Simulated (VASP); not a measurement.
# Ga4Sb3As (P3m1) in VASP: further runs, part 2 of 2

VASP 6.6.1. Earlier steps stand in the parts before.

## 4. Relaxation of cell and atoms, PBE

This run uses another cell than the first one, of 25.10 Å³/atom.

INCAR reads:

```
SYSTEM = Ga4Sb3As
ALGO = Normal
EDIFF = 1E-6
EDIFFG = -0.005
ENCUT = 600
GGA = PE
IBRION = 2
ISIF = 3
ISMEAR = -1
LASPH = .True.
LCHARG = .False.
LREAL = .False.
LWAVE = .False.
NELM = 60
NSW = 80
PREC = Accurate
SIGMA = 0.02
```

KPOINTS reads:

```
k-points
0
Gamma
  6 6 2
  0 0 0
```

POSCAR reads:

```
Ga4Sb3As
1.0
    4.1404133371      0.0000000000      0.0000000000
   -2.0702066685      3.5857031321      0.0000000000
    0.0000000000      0.0000000000     13.5225899588
As Sb Ga
1 3 4
Direct
    0.6666666667      0.3333333333      0.0000000000
    0.6666666667      0.3333333333      0.5000000000
    0.3333333333      0.6666666667      0.7500000000
    0.3333333333      0.6666666667      0.2500000000
    0.6666666667      0.3333333333      0.8125000000
    0.6666666667      0.3333333333      0.3125000000
    0.3333333333      0.6666666667      0.5625000000
    0.3333333333      0.6666666667      0.0625000000
```

Potentials or basis: VASP PAW PBE potentials, release 64 (As, Sb, Ga_d).

The run is started by

```bash
> cat potpaw_PBE.64/As/POTCAR potpaw_PBE.64/Sb/POTCAR potpaw_PBE.64/Ga_d/POTCAR > POTCAR
> mpirun -np 1 vasp_std > vasp.out
```

OUTCAR:

```text
SYSTEM = Ga4Sb3As
   EDIFF = 1E-6
   EDIFFG = -0.005
   ENCUT = 600
   GGA = PE
   IBRION = 2
   ISIF = 3
   ISMEAR = -1
   LASPH = .True.
   LREAL = .False.
   NELM = 60
   NSW = 80
   PREC = Accurate

 ion  position               nearest neighbor table
   1  0.667  0.333  0.000-   8 2.54   8 2.54   8 2.54   5 2.54
   2  0.667  0.333  0.500-   7 2.54   7 2.54   7 2.54   6 2.54
   3  0.333  0.667  0.750-   5 2.54   5 2.54   5 2.54   7 2.54
   4  0.333  0.667  0.250-   6 2.54   6 2.54   6 2.54   8 2.54
   5  0.667  0.333  0.812-   3 2.54   3 2.54   3 2.54   1 2.54
   6  0.667  0.333  0.312-   4 2.54   4 2.54   4 2.54   2 2.54
   7  0.333  0.667  0.562-   2 2.54   2 2.54   2 2.54   3 2.54
   8  0.333  0.667  0.062-   1 2.54   1 2.54   1 2.54   4 2.54

  LATTYP: Found a hexagonal cell.
 ALAT       =     4.1404133371
 C/A-ratio  =     3.2660000000

  Lattice vectors:

 A1 = (   4.1404133371,   0.0000000000,   0.0000000000)
 A2 = (  -2.0702066685,   3.5857031321,   0.0000000000)
 A3 = (   0.0000000000,   0.0000000000,  13.5225899588)

Analysis of symmetry for initial positions (statically):
=====================================================================
 Subroutine PRICEL returns:
 Original cell was already a primitive cell.

 Routine SETGRP: Setting up the symmetry group for a
 hexagonal supercell.

 Subroutine GETGRP returns: Found  6 space group operations
 (whereof  6 operations were pure point group operations)
 out of a pool of 24 trial point group operations.

The static configuration has the point symmetry C_3v.

Analysis of symmetry for dynamics (positions and initial velocities):
=====================================================================
 Subroutine PRICEL returns:
 Original cell was already a primitive cell.

 Routine SETGRP: Setting up the symmetry group for a
 hexagonal supercell.

 Subroutine GETGRP returns: Found  6 space group operations
 (whereof  6 operations were pure point group operations)
 out of a pool of 24 trial point group operations.

The dynamic configuration has the point symmetry C_3v.

 Subroutine INISYM returns: Found  6 space group operations
 (whereof  6 operations are pure point group operations),
 and found     1 'primitive' translations

----------------------------------------------------------------------------------------

                                     Primitive cell

  volume of cell :     200.7603

  direct lattice vectors                    reciprocal lattice vectors
     4.140413337  0.000000000  0.000000000     0.241521780  0.139442665  0.000000000
    -2.070206669  3.585703132  0.000000000     0.000000000  0.278885330  0.000000000
     0.000000000  0.000000000 13.522589959     0.000000000  0.000000000  0.073950331

  length of vectors
     4.140413337  4.140413337 13.522589959     0.278885330  0.278885330  0.073950331

  position of ions in fractional coordinates (direct lattice)
     0.666666667  0.333333333  0.000000000
     0.666666667  0.333333333  0.500000000
     0.333333333  0.666666667  0.750000000
     0.333333333  0.666666667  0.250000000
     0.666666667  0.333333333  0.812500000
     0.666666667  0.333333333  0.312500000
     0.333333333  0.666666667  0.562500000
     0.333333333  0.666666667  0.062500000

  ion indices of the primitive-cell ions
   primitive index   ion index
                 1           1
                 2           2
[... 34 lines left out ...]
            Coordinates               Weight
  0.000000  0.000000  0.000000      1.000000
  0.166667 -0.000000  0.000000      6.000000
  0.333333  0.000000  0.000000      6.000000
  0.500000 -0.000000  0.000000      3.000000
  0.166667  0.166667  0.000000      6.000000
  0.333333  0.166667  0.000000     12.000000
  0.333333  0.333333  0.000000      2.000000
  0.000000  0.000000  0.500000      1.000000
  0.166667 -0.000000  0.500000      6.000000
  0.333333  0.000000  0.500000      6.000000
  0.500000 -0.000000  0.500000      3.000000
  0.166667  0.166667  0.500000      6.000000
  0.333333  0.166667  0.500000     12.000000
  0.333333  0.333333  0.500000      2.000000
   k-points           NKPTS =     14   k-points in BZ     NKDIM =     14   number of bands    NBANDS=     43
   number of dos      NEDOS =    301   number of ions     NIONS =      8
   total plane-waves  NPLWV = 139968
   dimension x,y,z NGX =    36 NGY =   36 NGZ =  108
   dimension x,y,z NGXF=    72 NGYF=   72 NGZF=  216
   ions per type =               1   3   4
   NGX,Y,Z   is equivalent  to a cutoff of  14.45, 14.45, 13.28 a.u.
   NGXF,Y,Z  is equivalent  to a cutoff of  28.91, 28.91, 26.55 a.u.
 SYSTEM =  Ga4Sb3As
   PREC   = accura    normal or accurate (medium, high low for compatibility)
   ISTART =      0    job   : 0-new  1-cont  2-samecut
   ICHARG =      2    charge: 1-file 2-atom 10-const
   ISPIN  =      1    spin polarized calculation?
   LNONCOLLINEAR =      F non collinear calculations
   LSORBIT =      F    spin-orbit coupling
   LASPH  =      T    aspherical Exc in radial PAW
   ENCUT  =  600.0 eV  44.10 Ry    6.64 a.u.   8.27  8.27 27.01*2*pi/ulx,y,z
   NELM   =     60;   NELMIN=  2; NELMDL= -5     # of ELM steps
   EDIFF  = 0.1E-05   stopping-criterion for ELM
   LREAL  =      F    real-space projection
   EDIFFG = -.5E-02   stopping-criterion for IOM
   NSW    =     80    number of steps for IOM
   IBRION =      2    ionic relax: 0-MD 1-quasi-New 2-CG
   NFREE  =      1    steps in history (QN), initial steepest desc. (CG)
   ISIF   =      3    stress and relaxation
   ISYM   =      2    0-nonsym 1-usesym 2-fastsym
   POTIM  = 0.5000    time-step for ionic-motion
   TEBEG  =    0.0;   TEEND  =   0.0 temperature during run
   PSTRESS=    0.0 pullay stress
   NELECT =      72.0000    total number of electrons
   NUPDOWN=      -1.0000    fix difference up-down
   EMIN   =  10.00;   EMAX   =-10.00  energy-range for DOS
   EFERMI =   0.00;   METHOD = LEGACY
   ISMEAR =    -1;   SIGMA  =   0.02  broadening in eV -4-tet -1-fermi 0-gaus
   EFERMI_NEDOS =   21; number of points for ismear=-14 and -15
   IALGO  =     38    algorithm
   IMIX   =      4    mixing-type and parameters
     AMIX     =   0.40;   BMIX     =  1.00
     AMIX_MAG =   1.60;   BMIX_MAG =  1.00
  volume/ion in A,a.u.               =      25.10       169.35
  Fermi-wavevector in a.u.,A,eV,Ry     =   1.163125  2.197987 18.406772  1.352860
  Thomas-Fermi vector in A             =   2.299678
   LORBIT       =      0    0 simple, 1 ext, 2 COOP (PROOUT), +10 PAW based schemes
   GGA     = PE    functional components
   LHFCALC =     F    Hartree Fock is set to
   AEXX    =    0.0000 exact exchange contribution
   IVDW    =     0    specifies the selected vdW correction
   LEPSILON=     F    determine dielectric tensor
   LRPA    =     F    only Hartree local field effects (RPA)
 conjugate gradient relaxation of ions
 non-spin polarized calculation
  energy-cutoff  :      600.00
  volume of cell :      200.76
 maximum number of plane-waves:      6734
 NGX is ok and might be reduce to    36
   NGX = 17   NGY = 17   NGZ = 55

--------------------------------------- Ionic step        1  -------------------------------------------

 number of electron      71.9999972 magnetization

 Free energy of the ion-electron system (eV)
  ---------------------------------------------------
  ext. energy  EPLUGINS =         0.00000000
  ---------------------------------------------------
  free energy    TOTEN  =       -29.25834002 eV

  energy without entropy =      -29.25733044  energy(sigma->0) =      -29.25783523

 E-fermi :   5.6396     XC(G=0):  -9.5330

 val. band max:        5.6176069077   @ k =   0.0000   0.0000   0.0000
 cond. band min:       5.6396881808   @ k =   0.0000   0.0000   0.0000
 fundamental gap:      0.0220812731
 Fermi energy:         5.6396233944

 k-point     1 :       0.0000    0.0000    0.0000
  band No.  band energies     occupation
      1      -9.8215      2.00000
      2      -9.7955      2.00000
      3      -9.7772      2.00000
      4      -9.7772      2.00000
      5      -9.7670      2.00000
      6      -9.7670      2.00000
[... 752 lines left out ...]
  FREE ENERGIE OF THE ION-ELECTRON SYSTEM (eV)
  ---------------------------------------------------
  free  energy   TOTEN  =       -29.9820528842 eV

  energy  without entropy=      -29.9810730201  energy(sigma->0) =      -29.98156295

[... ionic steps 4 to 20 ...]

--------------------------------------- Ionic step       21  -------------------------------------------

 number of electron      71.9999981 magnetization

------------------------ aborting loop because EDIFF is reached ----------------------------------------
[... 79 lines left out ...]
--------------------------------------- Ionic step       23  -------------------------------------------

 number of electron      71.9999981 magnetization

 Free energy of the ion-electron system (eV)
  ---------------------------------------------------
  ext. energy  EPLUGINS =         0.00000000
  ---------------------------------------------------
  free energy    TOTEN  =       -30.06371845 eV

  energy without entropy =      -30.06338442  energy(sigma->0) =      -30.06355143

 E-fermi :   4.3287     XC(G=0):  -8.9788

 val. band max:        4.2620696421   @ k =   0.0000   0.0000   0.5000
 cond. band min:       4.3952537406   @ k =   0.0000   0.0000   0.0000
 fundamental gap:      0.1331840985
 Fermi energy:         4.3286629313

 k-point     1 :       0.0000    0.0000    0.0000
  band No.  band energies     occupation
      1     -10.8678      2.00000
      2     -10.8373      2.00000
      3     -10.8373      2.00000
      4     -10.8018      2.00000
      5     -10.8018      2.00000
      6     -10.7046      2.00000
[... 668 lines left out ...]
  FREE ENERGIE OF THE ION-ELECTRON SYSTEM (eV)
  ---------------------------------------------------
  free  energy   TOTEN  =       -30.0637184482 eV

  energy  without entropy=      -30.0633844209  energy(sigma->0) =      -30.06355143

 reached required accuracy - stopping structural energy minimisation
```

It took 15 min on 1 thread of Intel Xeon 6975P-C (Granite Rapids), shared host; peak memory 0.48 GiB.

What came out:

```yaml
Free_energy: -30.0637 eV
Relaxed_volume: 28.47 Å³/atom
Relaxed_cell: a = 4.309 Å, b = 4.309 Å, c = 14.165 Å, α = 90.00°, β = 90.00°, γ = 120.00°
Space_group_after_relaxing_to_0.1_Å: P3m1 (No. 156)
Energy_gained_by_relaxing: 100.7 meV/atom
Ionic_steps: 23
Pressure_after_relaxing: 0.0 GPa
Largest_force_after_relaxing: 0.003 eV/Å
Band_gap_on_the_k_mesh: zero (bands 36 and 37 overlap by 0.13 eV)
```

Forces in eV/Å, atoms in the order of the input:
```
As   0.000  0.000  0.002
Sb   0.000  0.000  0.001
Sb   0.000  0.000  0.000
Sb   0.000  0.000 -0.001
Ga   0.000  0.000  0.002
Ga   0.000  0.000 -0.003
Ga   0.000  0.000  0.000
Ga   0.000  0.000 -0.001
```

Step by step:
```
step  energy change (eV)  largest force (eV/Å)  pressure (GPa)  volume (Å³)
   1              0.0000                1.2129            8.45       200.76
   2             -0.6384                0.4133           -2.31       241.72
   3             -0.7237                0.5766           -0.26       229.63
   4             -0.7234                0.5878           -0.07       229.03
   5             -0.7506                0.4068           -0.02       228.42
   6             -0.7819                0.2888            0.26       226.60
   7             -0.7957                0.1930            0.01       227.87
   8             -0.7959                0.1855           -0.07       228.01
   9             -0.8036                0.1051           -0.01       227.72
  10             -0.8044                0.1076            0.03       227.60
  11             -0.8052                0.0279           -0.02       227.80
  12             -0.8052                0.0289           -0.03       227.82
  13             -0.8053                0.0112            0.05       227.60
  14             -0.8053                0.0127            0.01       227.66
  15             -0.8053                0.0116            0.02       227.65
  16             -0.8053                0.0125            0.03       227.65
  17             -0.8054                0.0102           -0.06       227.83
  18             -0.8054                0.0080            0.01       227.76
  19             -0.8054                0.0080           -0.02       227.78
  20             -0.8054                0.0079            0.00       227.77
  21             -0.8054                0.0053            0.00       227.77
  22             -0.8054                0.0055            0.00       227.77
  23             -0.8054                0.0032            0.01       227.76
```

Final structure:
```xyz
8
Lattice="4.3090 0.0000 0.0000 -2.1545 3.7317 0.0000 0.0000 0.0000 14.1646" Properties=species:S:1:pos:R:3 pbc="T T T"
As    2.1545    1.2439    0.0009
Sb    2.1545    1.2439    7.0774
Sb    0.0000    2.4878   10.7081
Sb    0.0000    2.4878    3.4455
Ga    2.1545    1.2439   11.6592
Ga    2.1545    1.2439    4.3856
Ga    0.0000    2.4878    8.0232
Ga    0.0000    2.4878    0.7349
```

Levels at points of the mesh, in eV from the Fermi level:
| k point | band 32 | band 33 | band 34 | band 35 | band 36 | band 37 | band 38 | band 39 | band 40 | band 41 |
| --- | --- | --- | --- | --- | --- | --- | --- | --- | --- | --- |
| (0.00, 0.00, 0.00) | -0.78 | -0.51 | -0.51 | -0.26 | 0.07 | 0.07 | 0.31 | 0.79 | 1.09 | 2.70 |
| (0.50, 0.00, 0.00) | -2.16 | -2.06 | -2.01 | -1.83 | -1.15 | 0.63 | 0.85 | 0.94 | 1.62 | 2.38 |
| (0.00, 0.00, 0.50) | -0.89 | -0.29 | -0.29 | -0.24 | -0.07 | -0.07 | 0.60 | 1.07 | 1.39 | 2.92 |
| (0.50, 0.00, 0.50) | -2.25 | -1.93 | -1.77 | -1.51 | -1.34 | 0.63 | 0.87 | 1.02 | 1.13 | 2.98 |

Caveat: semilocal functionals underestimate gaps, and a narrow one can read as zero; spin-orbit coupling is left out, which moves the levels of the heavy elements.

## 5. Summary

| task | level | cell | cutoff (eV) | gap on the mesh (eV) | pressure (GPa) |
| --- | --- | --- | --- | --- | --- |
| single point | PBE | a = 4.307, b = 4.307, c = 14.156 Å, angles 90.0, 90.0, 120.0°, 8 atoms, atomic positions A | 520 | none | 0.1 |
| single point | r2SCAN | a = 4.249, b = 4.249, c = 13.987 Å, angles 90.0, 90.0, 120.0°, 8 atoms, atomic positions B | 520 | none | 0.1 |
| relaxation of cell and atoms | PBE | relaxed from a = 4.140, b = 4.140, c = 13.523 Å, angles 90.0, 90.0, 120.0°, 8 atoms, atomic positions C | 600 | none | 0.0 |

Alike in all rows: potentials or basis VASP PAW PBE potentials, release 64 (As, Sb, Ga_d); no spin polarisation; k mesh 6 × 6 × 2; smearing fermi-dirac 0.02 eV.

Caveats: semilocal functionals underestimate gaps, and a narrow one can read as zero; spin-orbit coupling is left out, which moves the levels of the heavy elements; the PAW data sets were made with another functional, which shifts forces and pressure a little (at least some runs).

Total energies depend on the potentials used, so only differences within one code and one set of settings carry meaning.

The gap in the log of VASP goes by the Fermi energy; the results here count the filled bands.